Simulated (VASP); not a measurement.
# TePb (rocksalt type) (Fm-3m) in VASP: a series of runs

TePb (rocksalt type) is run at these levels: PBE; tasks: single point, relaxation of cell and atoms.

Program: VASP 6.6.1. These are calculated values, not measurements. Logs are shortened: lines on timing, memory, paths and dates and some standing lists are left out, and cuts for length are marked.

## 1. The cell of the first run

It takes space group Fm-3m (No. 225, cubic). The conventional cell has a = 6.245 Å, b = 6.245 Å, c = 6.245 Å, α = 90.00°, β = 90.00°, γ = 90.00°. Within 4.1 Å of Pb (site symmetry m-3m) lie 6 Te at 3.12 Å. Te (site symmetry m-3m) has 6 Pb at 3.12 Å within 4.1 Å.

## 2. Single point, PBE

INCAR reads:

```
PREC = Accurate ; ENCUT = 520
EDIFF = 1E-6 ; ISMEAR = -1
SIGMA = 0.1 ; LREAL = False
LASPH = True ; NELM = 60
ALGO = Normal ; ISIF = 2
LWAVE = False ; LCHARG = True
GGA = PE ; LELF = True
LVHAR = True ; NBANDS = 17
```

KPOINTS reads:

```
regular mesh
0
Gamma
  11 11 11
```

POSCAR reads:

```
TePb
1.0
    0.0000000000      3.1226151835      3.1226151835
    3.1226151835      0.0000000000      3.1226151835
    3.1226151835      3.1226151835      0.0000000000
Pb Te
1 1
Direct
    0.0000000000      0.0000000000      0.0000000000
    0.5000000000      0.5000000000      0.5000000000
```

Potentials or basis: VASP PAW PBE potentials, release 64 (Pb_d, Te).

Started as:

```bash
$ cat potpaw_PBE.64/Pb_d/POTCAR potpaw_PBE.64/Te/POTCAR > POTCAR
$ mpirun -np 1 vasp_std > vasp.out
```

OUTCAR:

```text
PREC = Accurate
   ENCUT = 520
   EDIFF = 1E-6
   ISMEAR = -1
   LREAL = False
   LASPH = True
   NELM = 60
   ISIF = 2
   GGA = PE

 ion  position               nearest neighbor table
   1  0.000  0.000  0.000-   2 3.12   2 3.12   2 3.12   2 3.12   2 3.12   2 3.12
   2  0.500  0.500  0.500-   1 3.12   1 3.12   1 3.12   1 3.12   1 3.12   1 3.12

  LATTYP: Found a face centered cubic cell.
 ALAT       =     6.2452303670

  Lattice vectors:

 A1 = (   0.0000000000,   3.1226151835,   3.1226151835)
 A2 = (   3.1226151835,   0.0000000000,   3.1226151835)
 A3 = (   3.1226151835,   3.1226151835,   0.0000000000)

Analysis of symmetry for initial positions (statically):
=====================================================================
 Subroutine PRICEL returns:
 Original cell was already a primitive cell.

 Routine SETGRP: Setting up the symmetry group for a
 face centered cubic supercell.

 Subroutine GETGRP returns: Found 48 space group operations
 (whereof 48 operations were pure point group operations)
 out of a pool of 48 trial point group operations.

The static configuration has the point symmetry O_h .

Analysis of symmetry for dynamics (positions and initial velocities):
=====================================================================
 Subroutine PRICEL returns:
 Original cell was already a primitive cell.

 Routine SETGRP: Setting up the symmetry group for a
 face centered cubic supercell.

 Subroutine GETGRP returns: Found 48 space group operations
 (whereof 48 operations were pure point group operations)
 out of a pool of 48 trial point group operations.

The dynamic configuration has the point symmetry O_h .

 Subroutine INISYM returns: Found 48 space group operations
 (whereof 48 operations are pure point group operations),
 and found     1 'primitive' translations

----------------------------------------------------------------------------------------

                                     Primitive cell

  volume of cell :      60.8955

  direct lattice vectors                    reciprocal lattice vectors
     0.000000000  3.122615183  3.122615183    -0.160122196  0.160122196  0.160122196
     3.122615183  0.000000000  3.122615183     0.160122196 -0.160122196  0.160122196
     3.122615183  3.122615183  0.000000000     0.160122196  0.160122196 -0.160122196

  length of vectors
     4.416044743  4.416044743  4.416044743     0.277339779  0.277339779  0.277339779

  position of ions in fractional coordinates (direct lattice)
     0.000000000  0.000000000  0.000000000
     0.500000000  0.500000000  0.500000000

  ion indices of the primitive-cell ions
   primitive index   ion index
                 1           1
                 2           2

----------------------------------------------------------------------------------------

 KPOINTS: regular mesh

Automatic generation of k-mesh.
 Grid dimensions read from file:
 generate k-points for:   11   11   11

 Generating k-lattice:

  Cartesian coordinates                     Fractional coordinates (reciprocal lattice)
    -0.014556563  0.014556563  0.014556563     0.090909091  0.000000000  0.000000000
     0.014556563 -0.014556563  0.014556563     0.000000000  0.090909091  0.000000000
     0.014556563  0.014556563 -0.014556563     0.000000000  0.000000000  0.090909091

  Length of vectors
     0.025212707  0.025212707  0.025212707

  Shift w.r.t. Gamma in fractional coordinates (k-lattice)
     0.000000000  0.000000000  0.000000000

 Subroutine IBZKPT returns following result:
 ===========================================

 Found     56 irreducible k-points:

 Following reciprocal coordinates:
            Coordinates               Weight
  0.000000  0.000000  0.000000      1.000000
  0.090909  0.000000  0.000000      8.000000
  0.181818  0.000000  0.000000      8.000000
  0.272727  0.000000  0.000000      8.000000
  0.363636  0.000000  0.000000      8.000000
  0.454545  0.000000  0.000000      8.000000
[... 16 lines left out ...]
 -0.272727  0.181818  0.000000     24.000000
 -0.181818  0.181818  0.000000     12.000000
 [... further k-points ...]
   k-points           NKPTS =     56   k-points in BZ     NKDIM =     56   number of bands    NBANDS=     17
   number of dos      NEDOS =    301   number of ions     NIONS =      2
   total plane-waves  NPLWV =  46656
   dimension x,y,z NGX =    36 NGY =   36 NGZ =   36
   dimension x,y,z NGXF=    72 NGYF=   72 NGZF=   72
   ions per type =               1   1
   NGX,Y,Z   is equivalent  to a cutoff of  13.55, 13.55, 13.55 a.u.
   NGXF,Y,Z  is equivalent  to a cutoff of  27.11, 27.11, 27.11 a.u.
 SYSTEM =  unknown system
   PREC   = accura    normal or accurate (medium, high low for compatibility)
   ISTART =      0    job   : 0-new  1-cont  2-samecut
   ICHARG =      2    charge: 1-file 2-atom 10-const
   ISPIN  =      1    spin polarized calculation?
   LNONCOLLINEAR =      F non collinear calculations
   LSORBIT =      F    spin-orbit coupling
   LASPH  =      T    aspherical Exc in radial PAW
   ENCUT  =  520.0 eV  38.22 Ry    6.18 a.u.   8.21  8.21  8.21*2*pi/ulx,y,z
   NELM   =     60;   NELMIN=  2; NELMDL= -5     # of ELM steps
   EDIFF  = 0.1E-05   stopping-criterion for ELM
   LREAL  =      F    real-space projection
   EDIFFG = 0.1E-04   stopping-criterion for IOM
   NSW    =      0    number of steps for IOM
   IBRION =     -1    ionic relax: 0-MD 1-quasi-New 2-CG
   NFREE  =      0    steps in history (QN), initial steepest desc. (CG)
   ISIF   =      2    stress and relaxation
   ISYM   =      2    0-nonsym 1-usesym 2-fastsym
   POTIM  = 0.5000    time-step for ionic-motion
   TEBEG  =    0.0;   TEEND  =   0.0 temperature during run
   PSTRESS=    0.0 pullay stress
   NELECT =      20.0000    total number of electrons
   NUPDOWN=      -1.0000    fix difference up-down
   EMIN   =  10.00;   EMAX   =-10.00  energy-range for DOS
   EFERMI =   0.00;   METHOD = LEGACY
   ISMEAR =    -1;   SIGMA  =   0.10  broadening in eV -4-tet -1-fermi 0-gaus
   EFERMI_NEDOS =   21; number of points for ismear=-14 and -15
   IALGO  =     38    algorithm
   IMIX   =      4    mixing-type and parameters
     AMIX     =   0.40;   BMIX     =  1.00
     AMIX_MAG =   1.60;   BMIX_MAG =  1.00
  volume/ion in A,a.u.               =      30.45       205.47
  Fermi-wavevector in a.u.,A,eV,Ry     =   1.129509  2.134463 17.358185  1.275791
  Thomas-Fermi vector in A             =   2.266203
   LORBIT       =      0    0 simple, 1 ext, 2 COOP (PROOUT), +10 PAW based schemes
   GGA     = PE    functional components
   LHFCALC =     F    Hartree Fock is set to
   AEXX    =    0.0000 exact exchange contribution
   IVDW    =     0    specifies the selected vdW correction
   LEPSILON=     F    determine dielectric tensor
   LRPA    =     F    only Hartree local field effects (RPA)
 non-spin polarized calculation
  energy-cutoff  :      520.00
  volume of cell :       60.90
 maximum number of plane-waves:      1653
 NGX is ok and might be reduce to    36

 number of electron      20.0000001 magnetization

 Free energy of the ion-electron system (eV)
  ---------------------------------------------------
  ext. energy  EPLUGINS =         0.00000000
  ---------------------------------------------------
  free energy    TOTEN  =        -7.30037255 eV

  energy without entropy =       -7.29946641  energy(sigma->0) =       -7.29991948

 E-fermi :   7.3420     XC(G=0):  -9.7698

 val. band max:        6.9985716422   @ k =   0.4545   0.0000   0.0000
 cond. band min:       7.6480507139   @ k =   0.4545   0.0000   0.0000
 fundamental gap:      0.6494790717
 Fermi energy:         7.3419709851

 k-point     1 :       0.0000    0.0000    0.0000
  band No.  band energies     occupation
      1      -9.9042      2.00000
      2      -9.9042      2.00000
      3      -9.8859      2.00000
      4      -9.8859      2.00000
      5      -9.8859      2.00000
      6      -5.9093      2.00000
[... 9 lines left out ...]
     16      12.5658      0.00000
     17      13.9760      0.00000

 k-point     2 :       0.0909    0.0000    0.0000
  band No.  band energies     occupation
      1      -9.9057      2.00000
      2      -9.9057      2.00000
      3      -9.8857      2.00000
      4      -9.8843      2.00000
      5      -9.8843      2.00000
      6      -5.8275      2.00000
[... 9 lines left out ...]
     16      12.7428      0.00000
     17      14.7129      0.00000

 k-point     3 :       0.1818    0.0000    0.0000
  band No.  band energies     occupation
      1      -9.9107      2.00000
      2      -9.9107      2.00000
      3      -9.8852      2.00000
      4      -9.8791      2.00000
      5      -9.8791      2.00000
      6      -5.5857      2.00000
[... 9 lines left out ...]
     16      13.2131      0.00000
     17      16.1966      0.00000

 k-point     4 :       0.2727    0.0000    0.0000
  band No.  band energies     occupation
      1      -9.9177      2.00000
      2      -9.9177      2.00000
      3      -9.8846      2.00000
      4      -9.8717      2.00000
      5      -9.8717      2.00000
      6      -5.1986      2.00000
[... 9 lines left out ...]
     16      13.9443      0.00000
     17      17.9673      0.00000

 k-point     5 :       0.3636    0.0000    0.0000
  band No.  band energies     occupation
      1      -9.9243      2.00000
      2      -9.9243      2.00000
      3      -9.8843      2.00000
      4      -9.8647      2.00000
      5      -9.8647      2.00000
      6      -4.7090      2.00000
[... 9 lines left out ...]
     16      14.9009      0.00000
     17      18.3462      0.00000

 k-point     6 :       0.4545    0.0000    0.0000
  band No.  band energies     occupation
      1      -9.9284      2.00000
      2      -9.9284      2.00000
      3      -9.8842      2.00000
      4      -9.8605      2.00000
      5      -9.8605      2.00000
      6      -4.2669      2.00000
[... 9 lines left out ...]
     16      15.9445      0.00000
     17      16.9710      0.00000

 k-point     7 :       0.0909    0.0909    0.0000
  band No.  band energies     occupation
      1      -9.9097      2.00000
      2      -9.9028      2.00000
      3      -9.8872      2.00000
      4      -9.8830      2.00000
      5      -9.8830      2.00000
      6      -5.8000      2.00000
[... 9 lines left out ...]
     16      13.0825      0.00000
     17      14.8224      0.00000

 k-point     8 :       0.1818    0.0909    0.0000
  band No.  band energies     occupation
      1      -9.9166      2.00000
      2      -9.9039      2.00000
      3      -9.8875      2.00000
      4      -9.8794      2.00000
      5      -9.8783      2.00000
      6      -5.6109      2.00000
[... 9 lines left out ...]
     16      13.6229      0.00000
     17      15.7551      0.00000
[... 203 lines left out ...]
      1      -9.9482      2.00000
      2      -9.9054      2.00000
      3      -9.8891      2.00000
      4      -9.8665      2.00000
      5      -9.8616      2.00000
      6      -4.7773      2.00000
[... 9 lines left out ...]
     16      15.8483      0.00000
     17      17.2979      0.00000

 k-point    20 :       0.4545    0.1818    0.0000
  band No.  band energies     occupation
      1      -9.9520      2.00000
      2      -9.9125      2.00000
      3      -9.8849      2.00000
      4      -9.8649      2.00000
      5      -9.8574      2.00000
      6      -4.3111      2.00000
[... 9 lines left out ...]
     16      16.6408      0.00000
     17      16.8872      0.00000

 k-point    21 :      -0.4545    0.1818    0.0000
  band No.  band energies     occupation
      1      -9.9494      2.00000
      2      -9.9190      2.00000
      3      -9.8804      2.00000
      4      -9.8651      2.00000
      5      -9.8574      2.00000
      6      -4.0023      2.00000
[... 9 lines left out ...]
     16      15.8756      0.00000
     17      17.7116      0.00000

 k-point    22 :      -0.3636    0.1818    0.0000
  band No.  band energies     occupation
      1      -9.9412      2.00000
      2      -9.9230      2.00000
      3      -9.8783      2.00000
      4      -9.8660      2.00000
      5      -9.8614      2.00000
      6      -4.1690      2.00000
[... 9 lines left out ...]
     16      15.1623      0.00000
     17      17.9132      0.00000

 k-point    23 :      -0.2727    0.1818    0.0000
  band No.  band energies     occupation
      1      -9.9300      2.00000
      2      -9.9238      2.00000
      3      -9.8800      2.00000
      4      -9.8677      2.00000
      5      -9.8667      2.00000
      6      -4.6226      2.00000
[... 9 lines left out ...]
     16      16.4108      0.00000
     17      16.7884      0.00000

 k-point    24 :      -0.1818    0.1818    0.0000
  band No.  band energies     occupation
      1      -9.9215      2.00000
      2      -9.9190      2.00000
      3      -9.8831      2.00000
      4      -9.8738      2.00000
      5      -9.8688      2.00000
      6      -5.0679      2.00000
[... 9 lines left out ...]
     16      15.6266      0.00000
     17      15.8029      0.00000

 [... further k-points ...]

------------------------ aborting loop because EDIFF is reached ----------------------------------------

  FORCE on cell =-STRESS in cart. coord.  units (eV):
  Direction    XX          YY          ZZ          XY          YZ          ZX
  --------------------------------------------------------------------------------------
  -------------------------------------------------------------------------------------
  Total        3.1031287      3.1031287      3.1031287     -0.0000000      0.0000000      0.0000000
  in kB       81.6441316     81.6441316     81.6441316     -0.0000000      0.0000000      0.0000000
  external PRESSURE =      81.6441316 kB  Pullay stress =       0.0000000 kB

 VOLUME and BASIS-vectors are now :
 -----------------------------------------------------------------------------
  energy-cutoff  :      520.00
  volume of cell :       60.90
      direct lattice vectors                 reciprocal lattice vectors
     0.000000000  3.122615183  3.122615183    -0.160122196  0.160122196  0.160122196
     3.122615183  0.000000000  3.122615183     0.160122196 -0.160122196  0.160122196
     3.122615183  3.122615183  0.000000000     0.160122196  0.160122196 -0.160122196

 POSITION                                       TOTAL-FORCE (eV/Angst)
 -----------------------------------------------------------------------------------
      0.00000      0.00000      0.00000        -0.000000     -0.000000     -0.000000
      3.12262      3.12262      3.12262         0.000000      0.000000      0.000000
 -----------------------------------------------------------------------------------
    total drift:                               -0.000000      0.000000      0.000000

  FREE ENERGIE OF THE ION-ELECTRON SYSTEM (eV)
  ---------------------------------------------------
  free  energy   TOTEN  =        -7.3003725531 eV

  energy  without entropy=       -7.2994664061  energy(sigma->0) =       -7.29991948
```

Run time: 69 s. Hardware: 1 thread of Intel Xeon Platinum 8259CL at 2.50GHz (Skylake/Cascade Lake), shared host; peak memory 0.23 GiB.

Results:

```
Free energy : -7.3004 eV
Pressure    : 8.2 GPa
```

Caveat: this odd mesh misses L, so gap, dielectric constants and Born charges aren't listed; the cell stands under pressure; spin-orbit coupling is left out, which moves the levels of the heavy elements.

## 3. Single point, PBE

INCAR reads:

```
PREC = Accurate
ENCUT = 520
EDIFF = 1E-7
ISMEAR = -1
SIGMA = 0.1
LREAL = False
LASPH = True
NELM = 80
ALGO = Normal
ISIF = 2
LWAVE = False
LCHARG = True
GGA = PE
LELF = True
LVHAR = True
NBANDS = 17
```

KPOINTS reads:

```
Automatic mesh
0
Gamma
  11 11 11
```

POSCAR reads:

```
TePb
1.0
    0.0000000000      3.1231411596      3.1231411596
    3.1231411596      0.0000000000      3.1231411596
    3.1231411596      3.1231411596      0.0000000000
Pb Te
1 1
Direct
    0.0000000000      0.0000000000      0.0000000000
    0.5000000000      0.5000000000      0.5000000000
```

Potentials or basis: VASP PAW PBE potentials, release 64 (Pb_d, Te).

Started as:

```bash
$ cat potpaw_PBE.64/Pb_d/POTCAR potpaw_PBE.64/Te/POTCAR > POTCAR
$ mpirun -np 1 vasp_std > vasp.out
```

Run time: 80 s. Hardware: 1 thread of Intel Xeon Platinum 8259CL at 2.50GHz (Skylake/Cascade Lake), shared host; peak memory 0.23 GiB.

Results (log left out):

```yaml
Free_energy: -7.3019 eV
Pressure: 8.1 GPa
```

Levels at points of the mesh, in eV from the Fermi level:
| k point | band 8 | band 9 | band 10 | band 11 | band 12 | band 13 |
| --- | --- | --- | --- | --- | --- | --- |
| (0.00, 0.00, 0.00) | -2.08 | -2.08 | -2.08 | 3.86 | 3.86 | 3.86 |

Caveat: this odd mesh misses L, so gap, dielectric constants and Born charges aren't listed; the cell stands under pressure; spin-orbit coupling is left out, which moves the levels of the heavy elements.

## 4. Relaxation of cell and atoms, PBE

This run uses another cell than the first one, of 29.37 Å³/atom.

INCAR reads:

```
SYSTEM = TePb
ALGO = Normal
EDIFF = 1E-7
EDIFFG = -0.005
ENCUT = 600
GGA = PE
IBRION = 2
ISIF = 3
ISMEAR = -1
LASPH = .TRUE.
LCHARG = .FALSE.
LREAL = .FALSE.
LWAVE = .FALSE.
NELM = 80
NSW = 60
PREC = Accurate
SIGMA = 0.1
```

KPOINTS reads:

```
k-points
0
G
  11 11 11
  0 0 0
```

POSCAR reads:

```
TePb
1.0
    0.0000000000      3.0853790180      3.0853790180
    3.0853790180      0.0000000000      3.0853790180
    3.0853790180      3.0853790180      0.0000000000
Pb Te
1 1
Direct
    0.0000000000      0.0000000000      0.0000000000
    0.5000000000      0.5000000000      0.5000000000
```

Started as:

```bash
$ cat potpaw_PBE.64/Pb_d/POTCAR potpaw_PBE.64/Te/POTCAR > POTCAR
$ mpirun -np 1 vasp_std > vasp.out
```

It took 4 min on 1 thread of Intel Xeon Platinum 8259CL at 2.50GHz (Skylake/Cascade Lake), shared host; peak memory 0.25 GiB.

It converged, with:

| Property | Result |
| --- | --- |
| Free energy | -7.5210 eV |
| Relaxed volume | 35.39 Å³/atom |
| Relaxed cell | a = 4.643 Å, b = 4.643 Å, c = 4.643 Å, α = 60.00°, β = 60.00°, γ = 60.00° |
| Space group after relaxing (to 0.1 Å) | Fm-3m (No. 225) |
| Energy gained by relaxing | 174.7 meV/atom |
| Ionic steps | 5 |
| Pressure after relaxing | 0.0 GPa |

Step by step:
```
step  energy change (eV)  largest force (eV/Å)  pressure (GPa)  volume (Å³)
   1              0.0000                0.0000           11.02        58.74
   2             -0.2821                0.0000           -2.89        77.65
   3             -0.3494                0.0000            0.05        70.71
   4             -0.3494                0.0000           -0.09        70.96
   5             -0.3494                0.0000            0.01        70.78
```

Final structure:
```xyz
2
Lattice="0.0000 3.2832 3.2832 3.2832 0.0000 3.2832 3.2832 3.2832 0.0000" Properties=species:S:1:pos:R:3 pbc="T T T"
Pb    3.2832    0.0000    3.2832
Te    3.2832    3.2832    3.2832
```

Levels at points of the mesh, in eV from the Fermi level:
```csv
k point,band 7,band 8,band 9,band 10,band 11,band 12,band 13,band 14
"(0.00, 0.00, 0.00)",-6.20,-1.65,-1.65,-1.65,3.54,3.54,3.54,5.42
```

Caveat: this odd mesh misses L, so gap, dielectric constants and Born charges aren't listed; the volume moved by over 15 % at a fixed basis, so the end points are rough; spin-orbit coupling is left out, which moves the levels of the heavy elements.

## 5. The runs side by side

| task | cell | cutoff (eV) | pressure (GPa) |
| --- | --- | --- | --- |
| single point | a = 4.416 Å, angles 60.0°, 2 atoms | 520 | 8.2 |
| single point | a = 4.417 Å, angles 60.0°, 2 atoms | 520 | 8.1 |
| relaxation of cell and atoms | relaxed from a = 4.363 Å, angles 60.0°, 2 atoms | 600 | 0.0 |

Alike in all rows: level PBE; potentials or basis VASP PAW PBE potentials, release 64 (Pb_d, Te); no spin polarisation; k mesh 11 × 11 × 11; smearing fermi-dirac 0.1 eV.

Caveats: spin-orbit coupling is left out, which moves the levels of the heavy elements; the cell stands under pressure (at least some runs); the volume moved by over 15 % at a fixed basis, so the end points are rough (at least some runs).

Total energies depend on the potentials used, so only differences within one code and one set of settings carry meaning.
